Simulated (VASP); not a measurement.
# Li3V (Fm-3m) in VASP: relaxation of cell and atoms with PBE

Aim: the relaxation of cell and atoms of Li3V with PBE.

Everything below comes from runs of VASP 6.6.1. Logs are shortened: lines on timing, memory, paths and dates and some standing lists are left out, and cuts for length are marked.

## (1) The cell of the first run

It takes space group Fm-3m (No. 225, cubic). The conventional cell has a = 6.638 Å, b = 6.638 Å, c = 6.638 Å, α = 90.00°, β = 90.00°, γ = 90.00°. Li (site symmetry m-3m) has 8 Li at 2.87 Å and 6 V at 3.32 Å within 3.8 Å. Within 3.8 Å of Li (site symmetry -43m) lie 10 Li at 2.87 to 3.32 Å and 4 V at 2.87 Å. V (site symmetry m-3m) has 14 Li at 2.87 to 3.32 Å within 3.8 Å.

The cell was generated, and may not be a known phase.

## (2) Relaxation of cell and atoms, PBE, collinear spin, ferromagnetic start

INCAR reads:

```
SYSTEM = Li3V
  PREC = Accurate
  ENCUT = 750
  EDIFF = 1E-7
  ISMEAR = 0
  SIGMA = 0.1
  LREAL = .FALSE.
  LASPH = .TRUE.
  NELM = 200
  ALGO = Normal
  ISIF = 3
  LWAVE = .FALSE.
  LCHARG = .FALSE.
  ISPIN = 2
  MAGMOM = 0 0 0 3.33
  LORBIT = 11
  LMAXMIX = 4
  GGA = PE
  IBRION = 2
  NSW = 100
  EDIFFG = -0.01
  GGA_COMPAT = .FALSE.
  NELMIN = 4
```

KPOINTS reads:

```
regular mesh
0
G
  12 12 12
  0 0 0
```

POSCAR reads:

```
Li3V
1.0
    0.0000000000      3.3188692365      3.3188692365
    3.3188692365      0.0000000000      3.3188692365
    3.3188692365      3.3188692365      0.0000000000
Li V
3 1
Direct
    0.5000000000      0.5000000000      0.5000000000
    0.2500000000      0.2500000000      0.2500000000
    0.7500000000      0.7500000000      0.7500000000
    0.0000000000      0.0000000000      0.0000000000
```

Potentials or basis: VASP PAW PBE potentials, release 64 (Li_sv, V_sv).

Run with:

```
cat potpaw_PBE.64/Li_sv/POTCAR potpaw_PBE.64/V_sv/POTCAR > POTCAR
mpirun -np 1 vasp_std > vasp.out
```

OUTCAR:

```text
SYSTEM = Li3V
   PREC = Accurate
   ENCUT = 750
   EDIFF = 1E-7
   ISMEAR = 0
   LREAL = .FALSE.
   LASPH = .TRUE.
   NELM = 200
   ISIF = 3
   ISPIN = 2
   LORBIT = 11
   GGA = PE
   IBRION = 2
   NSW = 100
   EDIFFG = -0.01
   NELMIN = 4

 ion  position               nearest neighbor table
   1  0.500  0.500  0.500-
   2  0.250  0.250  0.250-
   3  0.750  0.750  0.750-
   4  0.000  0.000  0.000-

  LATTYP: Found a face centered cubic cell.
 ALAT       =     6.6377384730

  Lattice vectors:

 A1 = (   0.0000000000,   3.3188692365,   3.3188692365)
 A2 = (   3.3188692365,   0.0000000000,   3.3188692365)
 A3 = (   3.3188692365,   3.3188692365,   0.0000000000)

Analysis of symmetry for initial positions (statically):
=====================================================================
 Subroutine PRICEL returns:
 Original cell was already a primitive cell.

 Routine SETGRP: Setting up the symmetry group for a
 face centered cubic supercell.

 Subroutine GETGRP returns: Found 48 space group operations
 (whereof 48 operations were pure point group operations)
 out of a pool of 48 trial point group operations.

The static configuration has the point symmetry O_h .

Analysis of symmetry for dynamics (positions and initial velocities):
=====================================================================
 Subroutine PRICEL returns:
 Original cell was already a primitive cell.

 Routine SETGRP: Setting up the symmetry group for a
 face centered cubic supercell.

 Subroutine GETGRP returns: Found 48 space group operations
 (whereof 48 operations were pure point group operations)
 out of a pool of 48 trial point group operations.

The dynamic configuration has the point symmetry O_h .

Analysis of structural, dynamic, and magnetic symmetry:
=====================================================================
 Subroutine PRICEL returns:
 Original cell was already a primitive cell.

 Routine SETGRP: Setting up the symmetry group for a
 face centered cubic supercell.

 Subroutine GETGRP returns: Found 48 space group operations
 (whereof 48 operations were pure point group operations)
 out of a pool of 48 trial point group operations.

The overall configuration has the point symmetry O_h .

 Subroutine INISYM returns: Found 48 space group operations
 (whereof 48 operations are pure point group operations),
 and found     1 'primitive' translations

----------------------------------------------------------------------------------------

                                     Primitive cell

  volume of cell :      73.1140

  direct lattice vectors                    reciprocal lattice vectors
     0.000000000  3.318869236  3.318869236    -0.150653721  0.150653721  0.150653721
     3.318869236  0.000000000  3.318869236     0.150653721 -0.150653721  0.150653721
     3.318869236  3.318869236  0.000000000     0.150653721  0.150653721 -0.150653721

  length of vectors
     4.693589886  4.693589886  4.693589886     0.260939899  0.260939899  0.260939899

  position of ions in fractional coordinates (direct lattice)
     0.500000000  0.500000000  0.500000000
     0.250000000  0.250000000  0.250000000
     0.750000000  0.750000000  0.750000000
     0.000000000  0.000000000  0.000000000

  ion indices of the primitive-cell ions
   primitive index   ion index
                 1           1
                 2           2
                 3           3
                 4           4

----------------------------------------------------------------------------------------

 KPOINTS: regular mesh

Automatic generation of k-mesh.
 Grid dimensions read from file:
 generate k-points for:   12   12   12

 Generating k-lattice:

  Cartesian coordinates                     Fractional coordinates (reciprocal lattice)
    -0.012554477  0.012554477  0.012554477     0.083333333  0.000000000  0.000000000
     0.012554477 -0.012554477  0.012554477     0.000000000  0.083333333  0.000000000
     0.012554477  0.012554477 -0.012554477     0.000000000  0.000000000  0.083333333

  Length of vectors
     0.021744992  0.021744992  0.021744992

  Shift w.r.t. Gamma in fractional coordinates (k-lattice)
     0.000000000  0.000000000  0.000000000

 Subroutine IBZKPT returns following result:
 ===========================================

 Found     72 irreducible k-points:

 Following reciprocal coordinates:
            Coordinates               Weight
  0.000000  0.000000  0.000000      1.000000
  0.083333  0.000000  0.000000      8.000000
  0.166667  0.000000  0.000000      8.000000
  0.250000  0.000000  0.000000      8.000000
  0.333333  0.000000  0.000000      8.000000
  0.416667  0.000000  0.000000      8.000000
[... 16 lines left out ...]
  0.500000  0.166667  0.000000     24.000000
 -0.416667  0.166667  0.000000     24.000000
 [... further k-points ...]
   k-points           NKPTS =     72   k-points in BZ     NKDIM =     72   number of bands    NBANDS=     17
   number of dos      NEDOS =    301   number of ions     NIONS =      4
   total plane-waves  NPLWV =  74088
   dimension x,y,z NGX =    42 NGY =   42 NGZ =   42
   dimension x,y,z NGXF=    84 NGYF=   84 NGZF=   84
   ions per type =               3   1
   NGX,Y,Z   is equivalent  to a cutoff of  14.88, 14.88, 14.88 a.u.
   NGXF,Y,Z  is equivalent  to a cutoff of  29.75, 29.75, 29.75 a.u.
 SYSTEM =  Li3V
   PREC   = accura    normal or accurate (medium, high low for compatibility)
   ISTART =      0    job   : 0-new  1-cont  2-samecut
   ICHARG =      2    charge: 1-file 2-atom 10-const
   ISPIN  =      2    spin polarized calculation?
   LNONCOLLINEAR =      F non collinear calculations
   LSORBIT =      F    spin-orbit coupling
   LASPH  =      T    aspherical Exc in radial PAW
   ENCUT  =  750.0 eV  55.12 Ry    7.42 a.u.  10.48 10.48 10.48*2*pi/ulx,y,z
   NELM   =    200;   NELMIN=  4; NELMDL= -5     # of ELM steps
   EDIFF  = 0.1E-06   stopping-criterion for ELM
   LREAL  =      F    real-space projection
   EDIFFG = -.1E-01   stopping-criterion for IOM
   NSW    =    100    number of steps for IOM
   IBRION =      2    ionic relax: 0-MD 1-quasi-New 2-CG
   NFREE  =      1    steps in history (QN), initial steepest desc. (CG)
   ISIF   =      3    stress and relaxation
   ISYM   =      2    0-nonsym 1-usesym 2-fastsym
   POTIM  = 0.5000    time-step for ionic-motion
   TEBEG  =    0.0;   TEEND  =   0.0 temperature during run
   PSTRESS=    0.0 pullay stress
   NELECT =      22.0000    total number of electrons
   NUPDOWN=      -1.0000    fix difference up-down
   EMIN   =  10.00;   EMAX   =-10.00  energy-range for DOS
   EFERMI =   0.00;   METHOD = LEGACY
   ISMEAR =     0;   SIGMA  =   0.10  broadening in eV -4-tet -1-fermi 0-gaus
   EFERMI_NEDOS =   21; number of points for ismear=-14 and -15
   IALGO  =     38    algorithm
   IMIX   =      4    mixing-type and parameters
     AMIX     =   0.40;   BMIX     =  1.00
     AMIX_MAG =   1.60;   BMIX_MAG =  1.00
  volume/ion in A,a.u.               =      18.28       123.35
  Fermi-wavevector in a.u.,A,eV,Ry     =   1.097023  2.073072 16.374049  1.203459
  Thomas-Fermi vector in A             =   2.233375
   LORBIT       =     11    0 simple, 1 ext, 2 COOP (PROOUT), +10 PAW based schemes
   GGA     = PE    functional components
   LHFCALC =     F    Hartree Fock is set to
   AEXX    =    0.0000 exact exchange contribution
   IVDW    =     0    specifies the selected vdW correction
   LEPSILON=     F    determine dielectric tensor
   LRPA    =     F    only Hartree local field effects (RPA)
 conjugate gradient relaxation of ions
 spin polarized calculation
 Gauss-broadening in eV      SIGMA  =   0.10
  energy-cutoff  :      750.00
  volume of cell :       73.11
 maximum number of plane-waves:      3479
 NGX is ok and might be reduce to    42

 number of electron      21.9999995 magnetization       4.1244129

 Free energy of the ion-electron system (eV)
  ---------------------------------------------------
  ext. energy  EPLUGINS =         0.00000000
  ---------------------------------------------------
  free energy    TOTEN  =       -12.50831368 eV

  energy without entropy =      -12.48185928  energy(sigma->0) =      -12.49508648

 E-fermi :   2.2282     XC(G=0):  -8.3148

 val. band max:        2.2248353273   @ k =  -0.4167   0.5000   0.0833
 cond. band min:       2.2359904691   @ k =   0.4167   0.4167   0.0000
 fundamental gap:      0.0111551418
 Fermi energy:         2.2281873967

 spin component 1

 k-point     1 :       0.0000    0.0000    0.0000
  band No.  band energies     occupation
      1     -62.3428      1.00000
      2     -43.6533      1.00000
      3     -43.5868      1.00000
      4     -43.5841      1.00000
      5     -36.2389      1.00000
      6     -36.2389      1.00000
[... 457 lines left out ...]
      4     -43.5871      1.00000
      5     -36.2396      1.00000
      6     -36.2392      1.00000
[... 9 lines left out ...]
     16       4.3699      0.00000
     17       6.9373      0.00000

 [... further k-points ...]

 spin component 2

 k-point     1 :       0.0000    0.0000    0.0000
  band No.  band energies     occupation
      1     -59.4663      1.00000
      2     -43.6530      1.00000
      3     -43.5505      1.00000
      4     -43.5461      1.00000
      5     -33.3818      1.00000
      6     -33.3818      1.00000
[... 457 lines left out ...]
      4     -43.5493      1.00000
      5     -33.3829      1.00000
      6     -33.3823      1.00000
[... 9 lines left out ...]
     16       5.6600      0.00000
     17       8.0211      0.00000

 [... further k-points ...]

------------------------ aborting loop because EDIFF is reached ----------------------------------------

  FORCE on cell =-STRESS in cart. coord.  units (eV):
  Direction    XX          YY          ZZ          XY          YZ          ZX
  --------------------------------------------------------------------------------------
  -------------------------------------------------------------------------------------
  Total       -0.0366952     -0.0366952     -0.0366952     -0.0000000     -0.0000000     -0.0000000
  in kB       -0.8041167     -0.8041167     -0.8041167     -0.0000000     -0.0000000     -0.0000000
  external PRESSURE =      -0.8041167 kB  Pullay stress =       0.0000000 kB

 VOLUME and BASIS-vectors are now :
 -----------------------------------------------------------------------------
  energy-cutoff  :      750.00
  volume of cell :       73.11
      direct lattice vectors                 reciprocal lattice vectors
     0.000000000  3.318869236  3.318869236    -0.150653721  0.150653721  0.150653721
     3.318869236  0.000000000  3.318869236     0.150653721 -0.150653721  0.150653721
     3.318869236  3.318869236  0.000000000     0.150653721  0.150653721 -0.150653721

 POSITION                                       TOTAL-FORCE (eV/Angst)
 -----------------------------------------------------------------------------------
      3.31887      3.31887      3.31887         0.000000      0.000000      0.000000
      1.65943      1.65943      1.65943         0.000000      0.000000     -0.000000
      4.97830      4.97830      4.97830        -0.000000     -0.000000      0.000000
      0.00000      0.00000      0.00000         0.000000      0.000000      0.000000
 -----------------------------------------------------------------------------------
    total drift:                               -0.000000      0.000000      0.000000

  FREE ENERGIE OF THE ION-ELECTRON SYSTEM (eV)
  ---------------------------------------------------
  free  energy   TOTEN  =       -12.5083136824 eV

  energy  without entropy=      -12.4818592841  energy(sigma->0) =      -12.49508648

 reached required accuracy - stopping structural energy minimisation

 total charge

# of ion       s       p       d       tot
------------------------------------------
    1        2.035   0.049   0.000   2.084
    2        2.040   0.057   0.000   2.097
    3        2.040   0.057   0.000   2.097
    4        2.249   6.041   3.054  11.344
--------------------------------------------------
tot          8.363   6.203   3.054  17.621

 magnetization (x)

# of ion       s       p       d       tot
------------------------------------------
    1       -0.005   0.010   0.000   0.005
    2        0.004   0.016   0.000   0.020
    3        0.004   0.016   0.000   0.020
    4        0.052   0.024   2.917   2.993
--------------------------------------------------
tot          0.055   0.067   2.917   3.039
```

Run time: 5.9 min. Hardware: 1 thread of Oxide Virtual Turin-like, shared host; peak memory 0.44 GiB.

Results:

```yaml
Free_energy: -12.5083 eV
Pressure_after_relaxing: -0.1 GPa
Net_moment: 4.12 μB per cell
Site_moments: Li +0.01, +0.02 (each value once); V +2.99 μB
Valence_electrons_inside_the_program's_atomic_spheres: Li 2.08, 2.10 (each value once); V 11.34
```

Final structure:
```
CELL_PARAMETERS angstrom
0.00000 3.31887 3.31887
3.31887 0.00000 3.31887
3.31887 3.31887 0.00000
ATOMIC_POSITIONS crystal
Li 0.50000 0.50000 0.50000
Li 0.25000 0.25000 0.25000
Li 0.75000 0.75000 0.75000
V 0.00000 0.00000 0.00000
```

Levels at points of the mesh, in eV from the Fermi level:
Spin up:
| k point | band 9 | band 10 | band 11 | band 12 | band 13 | band 14 | band 15 | band 16 | band 17 |
| --- | --- | --- | --- | --- | --- | --- | --- | --- | --- |
| (0.00, 0.00, 0.00) | -0.84 | -0.84 | -0.84 | -0.18 | -0.18 | 3.75 | 3.75 | 3.75 | 5.15 |
| (0.50, 0.00, 0.00) | -2.00 | -0.82 | -0.82 | -0.08 | -0.07 | -0.07 | 2.74 | 2.74 | 4.24 |
| (0.50, 0.50, 0.00) | -1.33 | -0.88 | -0.09 | -0.09 | -0.06 | 0.02 | 0.12 | 0.12 | 4.08 |
Spin down:
| k point | band 7 | band 8 | band 9 | band 10 | band 11 | band 12 |
| --- | --- | --- | --- | --- | --- | --- |
| (0.00, 0.00, 0.00) | -35.61 | -3.83 | 1.18 | 1.18 | 1.18 | 2.20 |
| (0.50, 0.00, 0.00) | -35.61 | -2.09 | -1.46 | 0.97 | 0.97 | 2.43 |
| (0.50, 0.50, 0.00) | -35.61 | -1.53 | -0.73 | 0.72 | 0.72 | 1.13 |

Caveat: the relaxation stopped at its first step, so nothing moved.
